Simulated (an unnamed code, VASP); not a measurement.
# One calculation of GaOs4, two programs

```
CELL_PARAMETERS angstrom
-0.22074 0.22957 2.75087
-3.13685 -3.09991 0.00699
8.56492 -8.66994 -1.34788
ATOMIC_POSITIONS crystal
Ga 0.25000 0.25000 0.50000
Ga 0.75000 0.75000 0.00000
Os 0.86810 0.25000 0.11652
Os 0.94000 0.25000 0.69006
Os 0.13189 0.75000 0.38348
Os 0.06001 0.75000 0.80994
Os 0.56000 0.25000 0.30994
Os 0.63189 0.25000 0.88348
Os 0.43999 0.75000 0.19006
Os 0.36811 0.75000 0.61652
```

Change from the starting cell: cell x2, atoms moved at random (sigma 0.1 Å) and cell strained at random (1.5 %), then relaxed without symmetry.

Alike in both runs: functional PBE; k mesh 8 × 4 × 2; occupations gaussian, width 0.2 eV; no spin polarisation.

The unnamed code relaxed the structure, and its values are those at the end. VASP's run is a single point on that final structure, the one shown.

```csv
,VASP,unnamed code
version,VASP 6.6.1,unnamed code
potentials or method,"VASP PAW PBE potentials, release 64 (Ga_d, Os)","scalar-relativistic, plane waves, PAW"
plane-wave cutoff (eV),520,420
valence electrons in the cell,90,154
```

The unnamed code gave:

| Quantity | Value |
| --- | --- |
| gap on the k mesh at the Fermi level (eV) | none |
| pressure (GPa) | 0.0 |
| rms of the force components (eV/Å) | 0.002 |

Question: What did VASP give for the same quantities?

Answer: gap on the k mesh at the Fermi level (eV): none; pressure (GPa): 0.1; rms of the force components (eV/Å): 0.007.

A gap of «none» marks a metal or a gap that the smearing closes. VASP's potentials hold 90 valence electrons a cell and the unnamed code's 154, so a difference there can come from the potentials and not from the codes.

Neither program's run includes spin-orbit coupling.

Cost of the runs:

- unnamed code: 20 min of wall time on 1 thread of an Intel Xeon at 2.7 GHz, started by `dft run input.yaml --threads 1 --pin off --max-ram 2560MiB --backend cpu --events-out ev --progress --plain --runs-dir out`.

Each run was timed once on a host shared with other jobs, which can slow it. The unnamed code's time covers its whole relaxation, of 21 steps. The unnamed code was a development build. These times show the scale of the cost.
